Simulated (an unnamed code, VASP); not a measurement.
CdSe in VASP and in the unnamed code

File POSCAR:

```
CdSe
1.0
    0.0000000000      3.0678016992      3.0678016992
    3.0678016992      0.0000000000      3.0678016992
    3.0678016992      3.0678016992      0.0000000000
Cd Se
1 1
Direct
    0.0000000000      0.0000000000      0.0000000000
    0.7500000000      0.7500000000      0.7500000000
```

The input INCAR.step1:

```
SYSTEM = CdSe
PREC = Accurate ; ENCUT = 520
EDIFF = 1E-5 ; ISMEAR = 0
SIGMA = 0.01 ; LREAL = .FALSE.
LASPH = .TRUE. ; NELM = 60
ALGO = Normal ; ISIF = 2
LWAVE = .TRUE. ; GGA = PE
NBANDS = 16
```

INCAR.step2

```
SYSTEM = CdSe
PREC = Accurate ; ENCUT = 520
EDIFF = 1E-7 ; ISMEAR = 0
SIGMA = 0.01 ; LREAL = .FALSE.
LASPH = .TRUE. ; NELM = 60
ALGO = Normal ; ISIF = 2
LWAVE = .FALSE. ; LCHARG = .TRUE.
GGA = PE ; LHFCALC = .TRUE.
HFSCREEN = 0.2079 ; PRECFOCK = Normal
LELF = .TRUE. ; LVHAR = .TRUE.
ISTART = 1 ; NBANDS = 16
```

Contents of KPOINTS:

```
Automatic mesh
0
G
  6 6 6
  0 0 0
```

Input for the unnamed code:

```yaml
crystal:
  lattice:
    - [0.0, 3.0678016992, 3.0678016992]
    - [3.0678016992, 0.0, 3.0678016992]
    - [3.0678016992, 3.0678016992, 0.0]
  atoms:
    - { symbol: Cd, position: [0.0, 0.0, 0.0] }
    - { symbol: Se, position: [0.75, 0.75, 0.75] }
kpoints:
  mp_grid: { grid: [6, 6, 6] }
  band_path:
    path:
      - [0.0, 0.0, 0.0]
      - [-0.5, -0.5, 0.0]
      - [-0.375, -0.375, 0.25]
      - [-0.375, 0.0, 0.375]
      - [0.0, 0.0, 0.5]
      - [-0.5, -0.25, 0.25]
    npoints: 1
hamiltonian:
  xc: hse06
scf:
  occupations: { method: fixed }
  n_extra_bands: 4
output:
  forces: true
  stress: true
  eigenvalues: true
```

Alike in both runs: task single point; functional HSE06; k mesh 6 × 6 × 6; no spin polarisation.

|  | VASP | unnamed code |
| --- | --- | --- |
| version | VASP 6.6.1 | unnamed code |
| potentials or method | VASP PAW PBE potentials, release 64 (Cd, Se) | plane waves, PAW |
| plane-wave cutoff (eV) | 520 | 420 |
| occupations | gaussian, width 0.01 eV | fixed |
| valence electrons in the cell | 18 | 36 |

VASP gave:

```
gap on the k mesh at the Fermi level (eV) : 1.49
pressure (GPa)                            : 0.4
```

What did the unnamed code give for the same quantities?

gap on the k mesh at the Fermi level (eV): 1.48; pressure (GPa): 0.2.

VASP's potentials hold 18 valence electrons a cell and the unnamed code's 36, so a difference there can come from the potentials and not from the codes. The unnamed code's warnings: stress exchange threshold loose, stress scf threshold loose.

Run times:

|  | VASP | unnamed code |
| --- | --- | --- |
| wall time | not given | 83 s |
| run on | 1 core | 2 threads |
| processor | virtual AMD Turin | Arm Neoverse V1 |
| launch command | `mpirun -np 1 vasp_std > vasp.out` | `dft run input.yaml --threads 2 --pin off --max-ram 2211MiB --backend cpu --events-out ev --progress --plain --runs-dir out` |

Each time is that of a single run on a host shared with other jobs, which can slow it. A run may also have computed things that aren't shown. The unnamed code was a development build. These times show the scale of the cost.
